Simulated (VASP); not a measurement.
# LaAl2BRu2 in VASP: further runs

The runs below take LaAl2BRu2 through single point, with PBE.

Everything below comes from runs of VASP 6.6.1. Logs are shortened: lines on timing, memory, paths and dates and some standing lists are left out, and cuts for length are marked.

## 1. The cell of the first run

The cell holds a disordered packing, 6 atoms: a = 4.651 Å, b = 4.441 Å, c = 4.899 Å, α = 92.57°, β = 87.24°, γ = 91.88°.

## 2. Single point, PBE

The input, INCAR:

```
SYSTEM = LaAl2BRu2
ALGO     = Normal         ! electronic algorithm
EDIFF    = 1E-6           ! SCF threshold, eV
ENCUT    = 420            ! plane-wave cutoff, eV
GGA      = PE             ! functional
GGA_COMPAT= .FALSE.      
ISIF     = 2              ! what is computed and relaxed
ISMEAR   = 0              ! smearing method
LASPH    = .TRUE.         ! aspherical terms in the spheres
LCHARG   = .FALSE.        ! write CHGCAR
LMAXMIX  = 6              ! l up to which the mixer works
LREAL    = .FALSE.        ! projectors in reciprocal space
LWAVE    = .FALSE.        ! write WAVECAR
NBANDS   = 33             ! bands
NELM     = 200            ! most SCF steps
PREC     = Accurate       ! precision mode
SIGMA    = 0.1            ! smearing width, eV
```

The input, KPOINTS:

```
k-points
0
G
  3 3 3
  0 0 0
```

The input, POSCAR:

```
LaAl2BRu2
1.0
    4.6456970000      0.2151930000      0.0092950000
   -0.3508300000      4.4258170000     -0.1262880000
    0.2295730000     -0.0629840000      4.8930820000
La B Al Ru
1 1 2 2
Direct
    0.2335003213      0.0544191416      0.4478406655
    0.7940462979      0.2788886432      0.3060507935
    0.1818096869      0.4020375740      0.9906309766
    0.6567956089      0.6356528116      0.6185513358
    0.7802184009      0.7292667634      0.1450491758
    0.7196974242      0.1623430189      0.8479509208
```

Potentials or basis: VASP PAW PBE potentials, release 64 (La, B, Al, Ru_pv).

Launch:

```bash
$ cat potpaw_PBE.64/La/POTCAR potpaw_PBE.64/B/POTCAR potpaw_PBE.64/Al/POTCAR potpaw_PBE.64/Ru_pv/POTCAR > POTCAR
$ mpirun -np 1 vasp_std > vasp.out
```

OUTCAR:

```text
SYSTEM = LaAl2BRu2
   EDIFF = 1E-6
   ENCUT = 420
   GGA = PE
   ISIF = 2
   ISMEAR = 0
   LASPH = .TRUE.
   LREAL = .FALSE.
   NELM = 200
   PREC = Accurate

 ion  position               nearest neighbor table
   1  0.234  0.054  0.448-   2 2.45   3 2.80   2 2.83   4 2.93   5 2.94   3 3.02   6 3.05   6 3.08
                             5 3.23   4 3.30   4 3.31
   2  0.794  0.279  0.306-   5 2.19   4 2.24   6 2.32   3 2.38   1 2.45   5 2.53   6 2.73   1 2.83

   3  0.182  0.402  0.991-   2 2.38   5 2.47   6 2.48   6 2.80   1 2.80   4 2.98   1 3.02   5 3.20
                             4 3.34
   4  0.657  0.636  0.619-   2 2.24   5 2.41   6 2.46   6 2.56   5 2.68   1 2.93   3 2.98   1 3.30
                             1 3.31   3 3.34
   5  0.780  0.729  0.145-   2 2.19   4 2.41   3 2.47   6 2.49   2 2.53   4 2.68   6 2.86   1 2.94
                             3 3.20   1 3.23
   6  0.720  0.162  0.848-   2 2.32   4 2.46   3 2.48   5 2.49   4 2.56   2 2.73   3 2.80   5 2.86
                             1 3.05   1 3.08

  LATTYP: Found a triclinic cell.
 ALAT       =     4.8988694824
 B/A-ratio  =     1.3452518286
 C/A-ratio  =     0.9066369266
 COS(alpha) =     0.0102019567
 COS(beta)  =     0.0449131543
 COS(gamma) =     0.7093311485

  Lattice vectors:

 A1 = (   0.2295730000,  -0.0629840000,   4.8930820000)
 A2 = (  -4.4161240000,  -0.2781770000,   4.8837870000)
 A3 = (   0.3508300000,  -4.4258170000,   0.1262880000)

Analysis of symmetry for initial positions (statically):
=====================================================================
 Subroutine PRICEL returns:
 Original cell was already a primitive cell.

 Routine SETGRP: Setting up the symmetry group for a
 triclinic supercell.

 Subroutine GETGRP returns: Found  1 space group operations
 (whereof  1 operations were pure point group operations)
 out of a pool of  2 trial point group operations.

The static configuration has the point symmetry C_1 .

Analysis of symmetry for dynamics (positions and initial velocities):
=====================================================================
 Subroutine PRICEL returns:
 Original cell was already a primitive cell.

 Routine SETGRP: Setting up the symmetry group for a
 triclinic supercell.
[... 98 lines left out ...]
   LSORBIT =      F    spin-orbit coupling
   LASPH  =      T    aspherical Exc in radial PAW
   ENCUT  =  420.0 eV  30.87 Ry    5.56 a.u.   7.77  7.42  8.19*2*pi/ulx,y,z
   NELM   =    200;   NELMIN=  2; NELMDL= -5     # of ELM steps
   EDIFF  = 0.1E-05   stopping-criterion for ELM
   LREAL  =      F    real-space projection
   EDIFFG = 0.1E-04   stopping-criterion for IOM
   NSW    =      0    number of steps for IOM
   IBRION =     -1    ionic relax: 0-MD 1-quasi-New 2-CG
   NFREE  =      0    steps in history (QN), initial steepest desc. (CG)
   ISIF   =      2    stress and relaxation
   ISYM   =      2    0-nonsym 1-usesym 2-fastsym
   POTIM  = 0.5000    time-step for ionic-motion
   TEBEG  =    0.0;   TEEND  =   0.0 temperature during run
   PSTRESS=    0.0 pullay stress
   NELECT =      48.0000    total number of electrons
   NUPDOWN=      -1.0000    fix difference up-down
   EMIN   =  10.00;   EMAX   =-10.00  energy-range for DOS
   EFERMI =   0.00;   METHOD = LEGACY
   ISMEAR =     0;   SIGMA  =   0.10  broadening in eV -4-tet -1-fermi 0-gaus
   EFERMI_NEDOS =   21; number of points for ismear=-14 and -15
   IALGO  =     38    algorithm
   IMIX   =      4    mixing-type and parameters
     AMIX     =   0.40;   BMIX     =  1.00
     AMIX_MAG =   1.60;   BMIX_MAG =  1.00
  volume/ion in A,a.u.               =      16.82       113.51
  Fermi-wavevector in a.u.,A,eV,Ry     =   1.277882  2.414848 22.218091  1.632984
  Thomas-Fermi vector in A             =   2.410457
   LORBIT       =      0    0 simple, 1 ext, 2 COOP (PROOUT), +10 PAW based schemes
   GGA     = PE    functional components
   LHFCALC =     F    Hartree Fock is set to
   AEXX    =    0.0000 exact exchange contribution
   IVDW    =     0    specifies the selected vdW correction
   LEPSILON=     F    determine dielectric tensor
   LRPA    =     F    only Hartree local field effects (RPA)
 non-spin polarized calculation
 Gauss-broadening in eV      SIGMA  =   0.10
  energy-cutoff  :      420.00
  volume of cell :      100.92
 maximum number of plane-waves:      1981
   NGX = 15   NGY = 15   NGZ = 17

 number of electron      48.0000010 magnetization

 Free energy of the ion-electron system (eV)
  ---------------------------------------------------
  ext. energy  EPLUGINS =         0.00000000
  ---------------------------------------------------
  free energy    TOTEN  =       -37.13714556 eV

  energy without entropy =      -37.11944617  energy(sigma->0) =      -37.12829587

 E-fermi :   9.1124     XC(G=0): -11.2408

 val. band max:        9.0997058458   @ k =  -0.3333   0.0000   0.3333
 cond. band min:       9.1598939254   @ k =  -0.3333  -0.3333   0.3333
 fundamental gap:      0.0601880796
 Fermi energy:         9.1123595131

 k-point     1 :       0.0000    0.0000    0.0000
  band No.  band energies     occupation
      1     -33.7524      2.00000
      2     -33.2622      2.00000
      3     -33.2140      2.00000
      4     -33.1855      2.00000
      5     -33.1565      2.00000
      6     -33.1168      2.00000
[... 493 lines left out ...]
     32      12.0993      0.00000
     33      12.1385      0.00000

------------------------ aborting loop because EDIFF is reached ----------------------------------------

  FORCE on cell =-STRESS in cart. coord.  units (eV):
  Direction    XX          YY          ZZ          XY          YZ          ZX
  --------------------------------------------------------------------------------------
  -------------------------------------------------------------------------------------
  Total        4.4480871      4.1824484      2.6668935     -3.0727338     -3.4502810      3.7469221
  in kB       70.6140090     66.3969578     42.3373097    -48.7800821    -54.7736973     59.4829158
  external PRESSURE =      59.7827588 kB  Pullay stress =       0.0000000 kB

 VOLUME and BASIS-vectors are now :
 -----------------------------------------------------------------------------
  energy-cutoff  :      420.00
  volume of cell :      100.92
      direct lattice vectors                 reciprocal lattice vectors
     4.645697000  0.215193000  0.009295000     0.214498079  0.016722022 -0.009848547
    -0.350830000  4.425817000 -0.126288000    -0.010439003  0.225216191  0.003388770
     0.229573000 -0.062984000  4.893082000    -0.000676890  0.005780952  0.204476341

 POSITION                                       TOTAL-FORCE (eV/Angst)
 -----------------------------------------------------------------------------------
      1.16849      0.26289      2.18662         1.224878     -1.330646      0.651321
      3.66132      1.38591      1.46969        -1.176891      0.270509     -1.584795
      0.93101      1.75608      4.79816         0.734006      1.452186     -0.930617
      2.97027      2.91566      2.95245         0.832736     -0.361364      1.078207
      3.40211      3.38636      0.62489        -0.526068     -0.906094      0.371648
      3.48121      0.81997      4.13528        -1.088661      0.875409      0.414236
 -----------------------------------------------------------------------------------
    total drift:                               -0.000167      0.000562      0.000625

  FREE ENERGIE OF THE ION-ELECTRON SYSTEM (eV)
  ---------------------------------------------------
  free  energy   TOTEN  =       -37.1371455604 eV

  energy  without entropy=      -37.1194461726  energy(sigma->0) =      -37.12829587
```

OSZICAR:

```text
N       E                     dE             d eps       ncg     rms          rms(c)
DAV:   1     0.404147701946E+03    0.40415E+03   -0.20952E+04  1156   0.167E+03
DAV:   2     0.121173834627E+02   -0.39203E+03   -0.36044E+03  1054   0.374E+02
DAV:   3    -0.364465391765E+02   -0.48564E+02   -0.44195E+02  1383   0.120E+02
DAV:   4    -0.399944523580E+02   -0.35479E+01   -0.33451E+01  1660   0.312E+01
DAV:   5    -0.402091348117E+02   -0.21468E+00   -0.21137E+00  1415   0.617E+00    0.193E+01
DAV:   6    -0.405956067977E+02   -0.38647E+00   -0.44877E+01  1432   0.408E+01    0.124E+01
DAV:   7    -0.371544516837E+02    0.34412E+01   -0.15725E+01  1440   0.265E+01    0.503E+00
DAV:   8    -0.371810323840E+02   -0.26581E-01   -0.15117E+00  1512   0.632E+00    0.273E+00
DAV:   9    -0.371481380061E+02    0.32894E-01   -0.28385E-01  1288   0.409E+00    0.109E+00
DAV:  10    -0.371368073429E+02    0.11331E-01   -0.65232E-02  1440   0.248E+00    0.481E-01
DAV:  11    -0.371369151847E+02   -0.10784E-03   -0.13569E-02  1336   0.859E-01    0.170E-01
DAV:  12    -0.371371229954E+02   -0.20781E-03   -0.14525E-03  1584   0.313E-01    0.687E-02
DAV:  13    -0.371371451177E+02   -0.22122E-04   -0.16505E-04  1496   0.115E-01    0.289E-02
DAV:  14    -0.371371460414E+02   -0.92368E-06   -0.25816E-05  1352   0.336E-02    0.973E-03
DAV:  15    -0.371371455604E+02    0.48104E-06   -0.54520E-06  1352   0.218E-02
   1 F= -.37137146E+02 E0= -.37128296E+02  d E =-.176994E-01
```

stdout:

```text
POSCAR found type information on POSCAR LaB AlRu
 POSCAR found :  4 types and       6 ions
 scaLAPACK will be used
 LDA part: xc-table for (Slater+PW92), standard interpolation
 POSCAR, INCAR and KPOINTS ok, starting setup
 FFT: planning ... GRIDC
 FFT: planning ... GRID_SOFT
 FFT: planning ... GRID
 WAVECAR not read
 entering main loop
```

Run time: 49 s. Hardware: 1 thread of Intel Xeon 8481C, shared host; peak memory 0.2 GiB.

What came out:

```
Free energy            : -37.1371 eV
Pressure               : 6.0 GPa
Largest force          : 1.992 eV/Å
Band gap on the k mesh : zero (bands 24 and 25 overlap by 0.32 eV)
```

Forces on the atoms (eV/Å):
```
La   1.225 -1.331  0.651
B   -1.177  0.271 -1.585
Al   0.734  1.452 -0.931
Al   0.833 -0.361  1.078
Ru  -0.526 -0.906  0.372
Ru  -1.089  0.875  0.414
```

Caveat: the k points lie up to 0.47 Å⁻¹ apart; spin-orbit coupling is left out, which moves the levels of the heavy elements.

## 3. Single point, PBE

The input, INCAR:

```
ALGO = Normal ; EDIFF = 1E-6
ENCUT = 420 ; GGA = PE
GGA_COMPAT = F ; ISIF = 2
ISMEAR = 0 ; LASPH = T
LCHARG = T ; LELF = T
LMAXMIX = 6 ; LREAL = F
LVHAR = T ; LWAVE = F
NBANDS = 33 ; NELM = 200
PREC = Accurate ; SIGMA = 0.1
```

The input, KPOINTS:

```
k-points
0
Gamma
  3 3 3
```

The input, POSCAR:

```
LaAl2BRu2
1.0
    4.6456970000      0.2151930000      0.0092950000
   -0.3508300000      4.4258170000     -0.1262880000
    0.2295730000     -0.0629840000      4.8930820000
La B Al Ru
1 1 2 2
Direct
    0.2304108380      0.0540330641      0.4514837599
    0.7764260824      0.2576099348      0.3125061389
    0.1838605800      0.3862484817      0.9865141365
    0.6493601162      0.6420008947      0.6170491741
    0.7855211879      0.7216686339      0.1434645217
    0.7189148214      0.1626603959      0.8451286414
```

Potentials or basis: VASP PAW PBE potentials, release 64 (La, B, Al, Ru_pv).

Launch:

```bash
$ cat potpaw_PBE.64/La/POTCAR potpaw_PBE.64/B/POTCAR potpaw_PBE.64/Al/POTCAR potpaw_PBE.64/Ru_pv/POTCAR > POTCAR
$ mpirun -np 1 vasp_std > vasp.out
```

It took 38 s on 1 thread of Intel Xeon (Emerald Rapids), shared host; peak memory 0.2 GiB.

It converged, with:

| Property | Result |
| --- | --- |
| Free energy | -36.9699 eV |
| Pressure | 5.5 GPa |
| Largest force | 1.950 eV/Å |
| Band gap on the k mesh | zero (bands 24 and 25 overlap by 0.31 eV) |

Forces in eV/Å, atoms in the order of the input:
```
La   0.868 -1.401  0.363
B   -0.762  0.740 -1.635
Al   0.630  1.641 -0.640
Al   1.079 -0.732  1.028
Ru  -0.593 -0.887  0.400
Ru  -1.222  0.639  0.484
```

Stress tensor (GPa, compression positive):
```
 8.26 -3.94  5.97
-3.94  4.67 -4.02
 5.97 -4.02  3.66
```

Levels at points of the mesh, in eV from the Fermi level:
```csv
k point,band 20,band 21,band 22,band 23,band 24,band 25,band 26,band 27,band 28,band 29
"(0.00, 0.00, 0.00)",-1.72,-1.30,-0.97,-0.28,-0.15,0.15,0.69,1.20,1.87,2.33
```

Caveat: the k points lie up to 0.47 Å⁻¹ apart; spin-orbit coupling is left out, which moves the levels of the heavy elements.

(Continued in part 2 of 2.)

The gap in the log of VASP goes by the Fermi energy; the results here count the filled bands.